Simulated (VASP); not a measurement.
# ZrMn6SnGe5 (a cell with a defect) in VASP: single point with PBE

Aim: the single point of ZrMn6SnGe5 (a cell with a defect) with PBE.

All numbers are computed with VASP 6.6.1; they aren't measurements. Logs are shortened: lines on timing, memory, paths and dates and some standing lists are left out, and cuts for length are marked.

## 1. The cell of the first run

The cell holds a defect, 13 atoms: a = 5.021 Å, b = 4.961 Å, c = 7.912 Å, α = 90.49°, β = 90.66°, γ = 59.67°.

## 2. Single point, PBE

Contents of INCAR:

```
  PREC = Accurate
  ENCUT = 520
  EDIFF = 1E-6
  ISMEAR = -1
  SIGMA = 0.1
  LREAL = F
  LASPH = T
  NELM = 100
  ALGO = Normal
  ISIF = 2
  LWAVE = F
  LCHARG = F
  GGA = PE
  NBANDS = 99
  LUSENCCL = F
```

Contents of KPOINTS:

```
Automatic mesh
0
Gamma
  4 4 3
  0 0.5 0.5
```

Contents of POSCAR:

```
ZrMn6SnGe5
1.0
    2.5135190000      4.3469160000     -0.0287680000
   -2.4533640000      4.3121850000     -0.0211740000
   -0.0119680000     -0.0454430000      7.9119540000
Mn Sn Ge Zr
6 1 5 1
Direct
    0.4791810000      0.5020480000      0.2435830000
    0.4902660000      0.0026860000      0.2566570000
    0.0002670000      0.5055310000      0.2637500000
    0.0124130000      0.4996730000      0.7480150000
    0.4614980000      0.0276040000      0.7460220000
    0.4760090000      0.5036730000      0.7422870000
    0.3355890000      0.3557190000      0.5018350000
    0.6673830000      0.6765860000      0.4983250000
    0.9983410000      0.0031520000      0.1694580000
    0.0204380000      0.0075740000      0.8435970000
    0.3378980000      0.3389820000      0.0009350000
    0.6262900000      0.6821290000      0.9940900000
    0.0197010000      0.9842290000      0.5143370000
```

Potentials or basis: VASP PAW PBE potentials, release 64 (Mn_pv, Sn_d, Ge_d, Zr_sv).

Command:

```console
$ cat potpaw_PBE.64/Mn_pv/POTCAR potpaw_PBE.64/Sn_d/POTCAR potpaw_PBE.64/Ge_d/POTCAR potpaw_PBE.64/Zr_sv/POTCAR > POTCAR
$ mpirun -np 1 vasp_std > vasp.out
```

OUTCAR:

```text
PREC = Accurate
   ENCUT = 520
   EDIFF = 1E-6
   ISMEAR = -1
   LREAL = F
   LASPH = T
   NELM = 100
   ISIF = 2
   GGA = PE

 ion  position               nearest neighbor table
   1  0.479  0.502  0.244-  11 2.32   3 2.40   7 2.41  12 2.44   2 2.45   9 2.51   2 2.51   8 2.54
                             9 2.60   3 2.63  13 3.18  13 3.39
   2  0.490  0.003  0.257-   8 2.37   1 2.45   7 2.46   3 2.47  12 2.49  11 2.49   3 2.50   1 2.51
                             9 2.56   9 2.65  13 3.17  13 3.30
   3  0.000  0.506  0.264-   8 2.36   7 2.37   1 2.40   2 2.47   2 2.50  11 2.55   9 2.58   9 2.60
                             1 2.63  12 2.67  13 3.12  13 3.23
   4  0.012  0.500  0.748-   5 2.29   6 2.34   7 2.41  11 2.44   8 2.47  10 2.54  12 2.58  10 2.64
                             5 2.68   6 2.68  13 3.06  13 3.13
   5  0.461  0.028  0.746-   4 2.29   6 2.40   7 2.40  10 2.40  11 2.42  12 2.46   8 2.47   6 2.56
                             4 2.68  10 2.86  13 2.95  13 3.28
   6  0.476  0.504  0.742-   7 2.26   4 2.34   5 2.40  12 2.44  11 2.44   8 2.51  10 2.52   5 2.56
                             4 2.68  10 2.71  13 2.94  13 3.21
   7  0.336  0.356  0.502-   6 2.26   3 2.37   5 2.40   1 2.41   4 2.41   2 2.46  13 2.69   8 2.83
                             8 2.90   8 2.91  13 2.97  13 2.98
   8  0.667  0.677  0.498-   3 2.36   2 2.37   4 2.47   5 2.47   6 2.51   1 2.54  13 2.81   7 2.83
                            13 2.86   7 2.90   7 2.91  13 2.97
   9  0.998  0.003  0.169-   1 2.51   2 2.56   3 2.58  10 2.58   1 2.60   3 2.60   2 2.65  13 2.73
[... 5 lines left out ...]
  12  0.626  0.682  0.994-   6 2.44   1 2.44   5 2.46   2 2.49   4 2.58   3 2.67  11 2.74  11 2.82
                            10 2.88
  13  0.020  0.984  0.514-  10 2.61   7 2.69   9 2.73   8 2.81   8 2.86   6 2.94   5 2.95   7 2.97
                             8 2.97   7 2.98   4 3.06   3 3.12   4 3.13   2 3.17   1 3.18   6 3.21

  LATTYP: Found a triclinic cell.
 ALAT       =     5.0213826853
 B/A-ratio  =     0.9891718165
 C/A-ratio  =     1.5756802557
 COS(alpha) =     0.0030816033
 COS(beta)  =     0.0114581879
 COS(gamma) =     0.5066121925

  Lattice vectors:

 A1 = (   2.5135190000,   4.3469160000,  -0.0287680000)
 A2 = (   4.9668830000,   0.0347310000,  -0.0075940000)
 A3 = (   0.0119680000,   0.0454430000,  -7.9119540000)

Analysis of symmetry for initial positions (statically):
=====================================================================
 Subroutine PRICEL returns:
 Original cell was already a primitive cell.

 Routine SETGRP: Setting up the symmetry group for a
 triclinic supercell.
[... 153 lines left out ...]
   EMIN   =  10.00;   EMAX   =-10.00  energy-range for DOS
   EFERMI =   0.00;   METHOD = LEGACY
   ISMEAR =    -1;   SIGMA  =   0.10  broadening in eV -4-tet -1-fermi 0-gaus
   EFERMI_NEDOS =   21; number of points for ismear=-14 and -15
   IALGO  =     38    algorithm
   IMIX   =      4    mixing-type and parameters
     AMIX     =   0.40;   BMIX     =  1.00
     AMIX_MAG =   1.60;   BMIX_MAG =  1.00
  volume/ion in A,a.u.               =      13.09        88.31
  Fermi-wavevector in a.u.,A,eV,Ry     =   1.649427  3.116966 37.016160  2.720611
  Thomas-Fermi vector in A             =   2.738549
   LORBIT       =      0    0 simple, 1 ext, 2 COOP (PROOUT), +10 PAW based schemes
   GGA     = PE    functional components
   LHFCALC =     F    Hartree Fock is set to
   AEXX    =    0.0000 exact exchange contribution
   IVDW    =     0    specifies the selected vdW correction
   LEPSILON=     F    determine dielectric tensor
   LRPA    =     F    only Hartree local field effects (RPA)
 non-spin polarized calculation
  energy-cutoff  :      520.00
  volume of cell :      170.13
 maximum number of plane-waves:      4599
 NGX is ok and might be reduce to    40
   NGX = 19   NGY = 19   NGZ = 29

 number of electron     174.0000002 magnetization

 Free energy of the ion-electron system (eV)
  ---------------------------------------------------
  ext. energy  EPLUGINS =         0.00000000
  ---------------------------------------------------
  free energy    TOTEN  =       -87.45392015 eV

  energy without entropy =      -86.79623430  energy(sigma->0) =      -87.12507722

 E-fermi :  10.9966     XC(G=0): -13.1671

 val. band max:       10.9931203154   @ k =   0.2500   0.1250   0.5000
 cond. band min:      11.0033106538   @ k =   0.0000  -0.1250   0.1667
 fundamental gap:      0.0101903385
 Fermi energy:        10.9965548582

 k-point     1 :       0.0000    0.1250    0.1667
  band No.  band energies     occupation
      1     -37.9947      2.00000
      2     -37.4436      2.00000
      3     -37.3411      2.00000
      4     -37.1498      2.00000
      5     -37.0756      2.00000
      6     -37.0724      2.00000
[... 2437 lines left out ...]
     98      12.6041      0.00000
     99      12.8533      0.00000

------------------------ aborting loop because EDIFF is reached ----------------------------------------

  FORCE on cell =-STRESS in cart. coord.  units (eV):
  Direction    XX          YY          ZZ          XY          YZ          ZX
  --------------------------------------------------------------------------------------
  -------------------------------------------------------------------------------------
  Total       18.9943921     19.9613066     32.2967772     -1.8653912      2.9001626      1.0247041
  in kB      178.8800567    187.9859928    304.1555274    -17.5673581     27.3123376      9.6501705
  external PRESSURE =     223.6738590 kB  Pullay stress =       0.0000000 kB

 VOLUME and BASIS-vectors are now :
 -----------------------------------------------------------------------------
  energy-cutoff  :      520.00
  volume of cell :      170.13
      direct lattice vectors                 reciprocal lattice vectors
     2.513519000  4.346916000 -0.028768000     0.200537147  0.114097822  0.000958673
    -2.453364000  4.312185000 -0.021174000    -0.202150322  0.116891882  0.000365597
    -0.011968000 -0.045443000  7.911954000     0.000188161  0.000727688  0.126395492

 POSITION                                       TOTAL-FORCE (eV/Angst)
 -----------------------------------------------------------------------------------
     -0.03019      4.23681      1.90280         0.386633      1.892101     -0.514245
      1.22263      2.13106      2.01650         0.849380     -0.213792     -1.455150
     -1.24274      2.16912      2.07607        -1.241123     -1.071068     -2.643645
     -1.20363      2.17465      5.90732        -2.285712     -1.288002      1.612417
      1.08333      2.09123      5.88863         2.488617     -0.116341      1.310113
     -0.04812      4.20737      5.84858         0.658065      3.231616      2.903422
     -0.03520      2.96990      3.95331         1.800942     -1.620021     -2.054381
      0.01160      5.79598      3.90920         0.228840     -0.374897      0.849364
      2.49959      4.34560      1.31196        -0.525723     -0.061847     -0.722345
      0.02269      0.08317      6.67375        -1.036862     -1.310839      1.262627
      0.01766      2.93052     -0.00950        -0.180804     -0.628562      0.101672
     -0.11122      5.61872      7.83273         0.819315      0.924386      0.261844
     -2.37131      4.30644      4.04800        -1.961569      0.637264     -0.911692
 -----------------------------------------------------------------------------------
    total drift:                               -0.000420      0.001463      0.000682

  FREE ENERGIE OF THE ION-ELECTRON SYSTEM (eV)
  ---------------------------------------------------
  free  energy   TOTEN  =       -87.4539201475 eV

  energy  without entropy=      -86.7962343009  energy(sigma->0) =      -87.12507722
```

stdout:

```text
Offloading initialized ...    1 GPUs detected
 POSCAR found type information on POSCAR MnSnGeZr
 POSCAR found :  4 types and      13 ions
 scaLAPACK will be used selectively (only on CPU)
 LDA part: xc-table for (Slater+PW92), standard interpolation
 POSCAR, INCAR and KPOINTS ok, starting setup
 FFT: planning ... GRIDC
 FFT: planning ... GRID_SOFT
 FFT: planning ... GRID
 WAVECAR not read
 entering main loop
```

It used 220 s of CPU time on 1 × NVIDIA H100 80GB with 1 thread of AMD EPYC 7R13 Processor (Zen 3) (shared host).

Results:

```
Free energy            : -87.4539 eV
Pressure               : 22.4 GPa
Largest force          : 4.394 eV/Å
Band gap on the k mesh : zero (band 87 reaches 11.10 eV, above the bottom of band 88 at 10.79 eV)
```

Forces in eV/Å, atoms in the order of the input:
```
Mn   0.387  1.892 -0.514
Mn   0.849 -0.214 -1.455
Mn  -1.241 -1.071 -2.644
Mn  -2.286 -1.288  1.612
Mn   2.489 -0.116  1.310
Mn   0.658  3.232  2.903
Sn   1.801 -1.620 -2.054
Ge   0.229 -0.375  0.849
Ge  -0.526 -0.062 -0.722
Ge  -1.037 -1.311  1.263
Ge  -0.181 -0.629  0.102
Ge   0.819  0.924  0.262
Zr  -1.962  0.637 -0.912
```

Caveat: the k points lie up to 0.37 Å⁻¹ apart; spin-orbit coupling is left out, which moves the levels of the heavy elements. Spin polarisation is off, so any magnetic state and its effect on volume and gap are missing.
